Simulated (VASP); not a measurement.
# SiGe in VASP: a series of runs

SiGe is run at these levels: PBE+D3(BJ); tasks: single point.

All numbers are computed with VASP 6.6.1; they aren't measurements. Logs are shortened: lines on timing, memory, paths and dates and some standing lists are left out, and cuts for length are marked.

## Step 1: The cell of the first run

The cell holds a slab with vacuum, 4 atoms: a = 3.921 Å, b = 3.921 Å, c = 18.676 Å, α = 90.00°, β = 90.00°, γ = 120.00°.

## Step 2: Single point, PBE+D3(BJ)

File INCAR:

```
PREC = Accurate
ENCUT = 410
EDIFF = 1E-6
ISMEAR = 0
SIGMA = 0.1
LREAL = F
LASPH = T
NELM = 120
ALGO = Normal
ISIF = 2
LWAVE = F
LCHARG = F
LDIPOL = T
IDIPOL = 3
DIPOL = 0.5 0.5 0.374
GGA = PE
IVDW = 12
NBANDS = 26
GGA_COMPAT = F
NELMDL = -8
```

File KPOINTS:

```
Automatic mesh
0
Gamma
  9 9 1
```

File POSCAR:

```
SiGe
1.0
    3.9206517267      0.0000000000      0.0000000000
   -1.9603258633      3.3953839947      0.0000000000
    0.0000000000      0.0000000000     18.6760188438
Si Ge
2 2
Direct
    0.3333333333      0.6666666667      0.2724354406
    0.0000000000      1.0000000000      0.5073896596
    0.6666666667      0.3333333333      0.2409507100
    0.3333333333      0.6666666667      0.4759049290
```

Potentials or basis: VASP PAW PBE potentials, release 64 (Si, Ge_d).

Launch:

```
$ cat potpaw_PBE.64/Si/POTCAR potpaw_PBE.64/Ge_d/POTCAR > POTCAR
$ mpirun -np 1 vasp_std > vasp.out
```

OUTCAR:

```text
PREC = Accurate
   ENCUT = 410
   EDIFF = 1E-6
   ISMEAR = 0
   LREAL = F
   LASPH = T
   NELM = 120
   ISIF = 2
   GGA = PE
   IVDW = 12
   NELMDL = -8
 IVDW          = 12

 ion  position               nearest neighbor table
   1  0.333  0.667  0.272-   3 2.34   3 2.34   3 2.34
   2  0.000  0.000  0.507-   4 2.34   4 2.34   4 2.34
   3  0.667  0.333  0.241-   1 2.34   1 2.34   1 2.34
   4  0.333  0.667  0.476-   2 2.34   2 2.34   2 2.34

  LATTYP: Found a hexagonal cell.
 ALAT       =     3.9206517267
 C/A-ratio  =     4.7634985573

  Lattice vectors:

 A1 = (   3.9206517267,   0.0000000000,   0.0000000000)
 A2 = (  -1.9603258633,   3.3953839947,   0.0000000000)
 A3 = (   0.0000000000,   0.0000000000,  18.6760188438)

Analysis of symmetry for initial positions (statically):
=====================================================================
 Subroutine PRICEL returns:
 Original cell was already a primitive cell.

 Routine SETGRP: Setting up the symmetry group for a
 hexagonal supercell.

 Subroutine GETGRP returns: Found  6 space group operations
 (whereof  6 operations were pure point group operations)
 out of a pool of 24 trial point group operations.

The static configuration has the point symmetry C_3v.

Analysis of symmetry for dynamics (positions and initial velocities):
=====================================================================
 Subroutine PRICEL returns:
 Original cell was already a primitive cell.

 Routine SETGRP: Setting up the symmetry group for a
 hexagonal supercell.

 Subroutine GETGRP returns: Found  6 space group operations
 (whereof  6 operations were pure point group operations)
 out of a pool of 24 trial point group operations.

The dynamic configuration has the point symmetry C_3v.

 Subroutine INISYM returns: Found  6 space group operations
 (whereof  6 operations are pure point group operations),
 and found     1 'primitive' translations

----------------------------------------------------------------------------------------

                                     Primitive cell

  volume of cell :     248.6174

  direct lattice vectors                    reciprocal lattice vectors
     3.920651727  0.000000000  0.000000000     0.255059635  0.147258749  0.000000000
    -1.960325863  3.395383995  0.000000000     0.000000000  0.294517498  0.000000000
     0.000000000  0.000000000 18.676018844     0.000000000  0.000000000  0.053544602

[... 80 lines left out ...]
   ISIF   =      2    stress and relaxation
   ISYM   =      2    0-nonsym 1-usesym 2-fastsym
   POTIM  = 0.5000    time-step for ionic-motion
   TEBEG  =    0.0;   TEEND  =   0.0 temperature during run
   PSTRESS=    0.0 pullay stress
   NELECT =      36.0000    total number of electrons
   NUPDOWN=      -1.0000    fix difference up-down
   EMIN   =  10.00;   EMAX   =-10.00  energy-range for DOS
   EFERMI =   0.00;   METHOD = LEGACY
   ISMEAR =     0;   SIGMA  =   0.10  broadening in eV -4-tet -1-fermi 0-gaus
   EFERMI_NEDOS =   21; number of points for ismear=-14 and -15
   IALGO  =     38    algorithm
   IMIX   =      4    mixing-type and parameters
     AMIX     =   0.40;   BMIX     =  1.00
     AMIX_MAG =   1.60;   BMIX_MAG =  1.00
  volume/ion in A,a.u.               =      62.15       419.44
  Fermi-wavevector in a.u.,A,eV,Ry     =   0.859670  1.624541 10.055151  0.739033
  Thomas-Fermi vector in A             =   1.977060
   LORBIT       =      0    0 simple, 1 ext, 2 COOP (PROOUT), +10 PAW based schemes
   GGA     = PE    functional components
   LHFCALC =     F    Hartree Fock is set to
   AEXX    =    0.0000 exact exchange contribution
   IVDW    =    12    specifies the selected vdW correction
   LEPSILON=     F    determine dielectric tensor
   LRPA    =     F    only Hartree local field effects (RPA)
 non-spin polarized calculation
 Gauss-broadening in eV      SIGMA  =   0.10
  energy-cutoff  :      410.00
  volume of cell :      248.62
 maximum number of plane-waves:      4741
 NGX is ok and might be reduce to    28
   NGX = 13   NGY = 13   NGZ = 61

 dipolmoment           0.000000      0.000000     -0.012137 electrons x Angstroem

 number of electron      35.9999996 magnetization

 dipolmoment           0.000000      0.000000      0.007906 electrons x Angstroem

 Free energy of the ion-electron system (eV)
  ---------------------------------------------------
  ext. energy  EPLUGINS =         0.00000000
  ---------------------------------------------------
  free energy    TOTEN  =       -17.64230759 eV

  energy without entropy =      -17.63954917  energy(sigma->0) =      -17.64092838

 E-fermi :  -1.1766     XC(G=0):  -4.3159

 val. band max:       -1.1866398041   @ k =   0.3333   0.3333   0.0000
 cond. band min:      -1.1666462805   @ k =   0.3333   0.3333   0.0000
 fundamental gap:      0.0199935236
 Fermi energy:        -1.1766430391

 k-point     1 :       0.0000    0.0000    0.0000
  band No.  band energies     occupation
      1     -25.5863      2.00000
      2     -25.5533      2.00000
      3     -25.5533      2.00000
      4     -25.5493      2.00000
      5     -25.5191      2.00000
      6     -25.5191      2.00000
[... 337 lines left out ...]
     25       5.2834      0.00000
     26       5.3527      0.00000

------------------------ aborting loop because EDIFF is reached ----------------------------------------

 vacuum level on the upper side and lower side of the slab       (xc-potential included)        -0.072        -0.150

 Edisp (eV)   -0.89858

 E8    (eV) :    -0.3967

  FORCE on cell =-STRESS in cart. coord.  units (eV):
  Direction    XX          YY          ZZ          XY          YZ          ZX
  --------------------------------------------------------------------------------------
  -------------------------------------------------------------------------------------
  Total      -0.18729    -0.18729    -1.37734    -0.00000    -0.00000    -0.00000
  in kB      -1.20694    -1.20694    -8.87609    -0.00000    -0.00000    -0.00000
  external pressure =       -3.76 kB  Pullay stress =        0.00 kB

 VOLUME and BASIS-vectors are now :
 -----------------------------------------------------------------------------
  energy-cutoff  :      410.00
  volume of cell :      248.62
      direct lattice vectors                 reciprocal lattice vectors
     3.920651727  0.000000000  0.000000000     0.255059635  0.147258749  0.000000000
    -1.960325863  3.395383995  0.000000000     0.000000000  0.294517498  0.000000000
     0.000000000  0.000000000 18.676018844     0.000000000  0.000000000  0.053544602

 POSITION                                       TOTAL-FORCE (eV/Angst)
 -----------------------------------------------------------------------------------
     -0.00000      2.26359      5.08801        -0.000000     -0.000000      0.301089
      0.00000      0.00000      9.47602         0.000000      0.000000     -0.028116
      1.96033      1.13179      4.50000        -0.000000      0.000000      0.020607
     -0.00000      2.26359      8.88801        -0.000000      0.000000     -0.293580
 -----------------------------------------------------------------------------------
    total drift:                               -0.000002      0.000000      0.002208

  FREE ENERGIE OF THE ION-ELECTRON SYSTEM (eV)
  ---------------------------------------------------
  free  energy   TOTEN  =       -18.5408846953 eV

  energy  without entropy=      -18.5381262773  energy(sigma->0) =      -18.53950549

 vacuum level on the upper side and lower side of the slab         3.349         3.285
```

stdout:

```text
POSCAR found type information on POSCAR SiGe
 POSCAR found :  2 types and       4 ions
 scaLAPACK will be used
 LDA part: xc-table for (Slater+PW92), standard interpolation
 POSCAR, INCAR and KPOINTS ok, starting setup
 FFT: planning ... GRIDC
 FFT: planning ... GRID_SOFT
 FFT: planning ... GRID
 WAVECAR not read
 entering main loop
```

Wall time 54 s (1 thread of Intel Xeon 6975P-C (Granite Rapids), shared host); peak memory 0.31 GiB.

What came out:

```
Free energy                : -18.5409 eV
Largest force              : 0.301 eV/Å
Band gap on the k mesh     : 0.02 eV
Dispersion energy per atom : -0.225 eV
```

Forces on the atoms (eV/Å):
```
Si   0.000  0.000  0.301
Si   0.000  0.000 -0.028
Ge   0.000  0.000  0.021
Ge   0.000  0.000 -0.294
```

## Step 3: Single point, PBE+D3(BJ) (layers slid over each other)

INCAR is that of step 2.

KPOINTS is that of step 2.

File POSCAR:

```
SiGe
1.0
    3.9206517267      0.0000000000      0.0000000000
   -1.9603258633      3.3953839947      0.0000000000
    0.0000000000      0.0000000000     18.6760188438
Si Ge
2 2
Direct
    0.3333333333      0.6666666667      0.2724354406
    0.3333333333      1.6666666667      0.5073896596
    0.6666666667      0.3333333333      0.2409507100
    0.6666666667      1.3333333333      0.4759049290
```

Potentials or basis: VASP PAW PBE potentials, release 64 (Si, Ge_d).

Launch:

```
$ cat potpaw_PBE.64/Si/POTCAR potpaw_PBE.64/Ge_d/POTCAR > POTCAR
$ mpirun -np 1 vasp_std > vasp.out
```

Wall time 54 s (1 thread of Intel Xeon 6975P-C (Granite Rapids), shared host); peak memory 0.31 GiB.

The run converged. Its results:

```yaml
Free_energy: -18.4373 eV
Largest_force: 0.084 eV/Å
Band_gap_on_the_k_mesh: 0.54 eV (least direct gap 0.61 eV)
Dispersion_energy_per_atom: -0.225 eV
```

Forces on the atoms (eV/Å):
```
Si   0.000  0.000  0.084
Si   0.000  0.000  0.002
Ge   0.000  0.000 -0.008
Ge   0.000  0.000 -0.077
```

Levels at points of the mesh, in eV from the valence-band top:
```tsv
k point	band 14	band 15	band 16	band 17	band 18	band 19	band 20	band 21	band 22	band 23
(0.00, 0.00, 0.00)	-2.52	-0.53	-0.53	-0.44	-0.44	1.51	1.62	2.49	3.76	3.78
```

Caveat: the cell differs from its parent crystal (layers slid over each other).

## Step 4: Single point, PBE+D3(BJ) (layers slid over each other)

INCAR is that of step 3.

KPOINTS is that of step 3.

File POSCAR:

```
SiGe
1.0
    3.9206517267      0.0000000000      0.0000000000
   -1.9603258633      3.3953839947      0.0000000000
    0.0000000000      0.0000000000     18.6760188438
Si Ge
2 2
Direct
    0.3333333333      0.6666666667      0.2724354406
    0.6666666667      1.3333333333      0.5073896596
    0.6666666667      0.3333333333      0.2409507100
    1.0000000000      1.0000000000      0.4759049290
```

Launch:

```
$ cat potpaw_PBE.64/Si/POTCAR potpaw_PBE.64/Ge_d/POTCAR > POTCAR
$ mpirun -np 1 vasp_std > vasp.out
```

It took 52 s on 1 thread of Intel Xeon 6975P-C (Granite Rapids), shared host; peak memory 0.31 GiB.

Results (log left out):

- Free energy: -18.4631 eV
- Largest force: 0.127 eV/Å
- Band gap on the k mesh: 0.01 eV
- Dispersion energy per atom: -0.226 eV

Forces on the atoms (eV/Å):
```
Si   0.000  0.000  0.127
Si   0.000  0.000 -0.048
Ge   0.000  0.000  0.043
Ge   0.000  0.000 -0.121
```

Levels at points of the mesh, in eV from the valence-band top:
```tsv
k point	band 16	band 17	band 18	band 19	band 20	band 21
(0.00, 0.00, 0.00)	-0.75	-0.73	-0.73	1.30	1.36	2.18
```

Caveat: the cell differs from its parent crystal (layers slid over each other).

## Step 5: Summary

```csv
cell,gap on the mesh (eV),largest force (eV/Å)
"as given, atomic positions A",0.02,0.30
"as given, atomic positions B",0.54,0.08
"as given, atomic positions C",0.01,0.13
```

Alike in all rows: task single point; level PBE+D3(BJ); potentials or basis VASP PAW PBE potentials, release 64 (Si, Ge_d); no spin polarisation; k mesh 9 × 9 × 1; cutoff (eV) 410; smearing gaussian 0.1 eV.

Total energies depend on the potentials used, so only differences within one code and one set of settings carry meaning.
